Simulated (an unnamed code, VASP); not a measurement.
One calculation of HgTe, two programs

```
CELL_PARAMETERS angstrom
4.72575 0.00000 0.00000
-2.36288 4.09262 0.00000
0.00000 0.00000 10.41561
ATOMIC_POSITIONS crystal
Hg 0.31868 0.31868 0.00000
Hg 0.00000 0.68132 0.66667
Hg 0.68132 0.00000 0.33333
Te 0.48660 0.48660 0.50000
Te 0.00000 0.51340 0.16667
Te 0.51340 0.00000 0.83333
```

Alike in both runs: functional PBE; k mesh 12 × 12 × 4; occupations gaussian, width 0.02 eV; no spin polarisation.

The unnamed code relaxed the structure, and its values are those at the end. VASP's run is a single point on that final structure, the one shown.

|  | VASP | unnamed code |
| --- | --- | --- |
| version | VASP 6.6.1 | unnamed code |
| potentials or method | VASP PAW PBE potentials, release 64 (Hg, Te), cutoff 520 eV | scalar-relativistic, plane waves, PAW |
| valence electrons in the cell | 54 | 108 |

|  | VASP | unnamed code | unnamed code less VASP |
| --- | --- | --- | --- |
| gap on the k mesh at the Fermi level (eV) | 0.58 | 0.60 | +0.014 |
| least direct gap on the mesh (eV) | 0.72 | 0.74 | +0.017 |
| pressure (GPa) | 0.1 | 0.0 | -0.11 |
| rms of the force components (eV/Å) | 0.011 | 0.002 | -0.0093 |

VASP's potentials hold 54 valence electrons a cell and the unnamed code's 108, so a difference there can come from the potentials and not from the codes.

Neither program's run includes spin-orbit coupling.

Cost of the runs:

- unnamed code: 150 s of wall time on 1 thread of an Intel Xeon Platinum 8259CL (Skylake/Cascade Lake), started by `dft run input.yaml --threads 1 --pin off --max-ram 2560MiB --backend cpu --events-out ev --progress --plain --runs-dir out`.

Each time is that of a single run on a host shared with other jobs, which can slow it. The unnamed code's time covers its whole relaxation, of 2 steps. The unnamed code was a development build. These times show the scale of the cost.
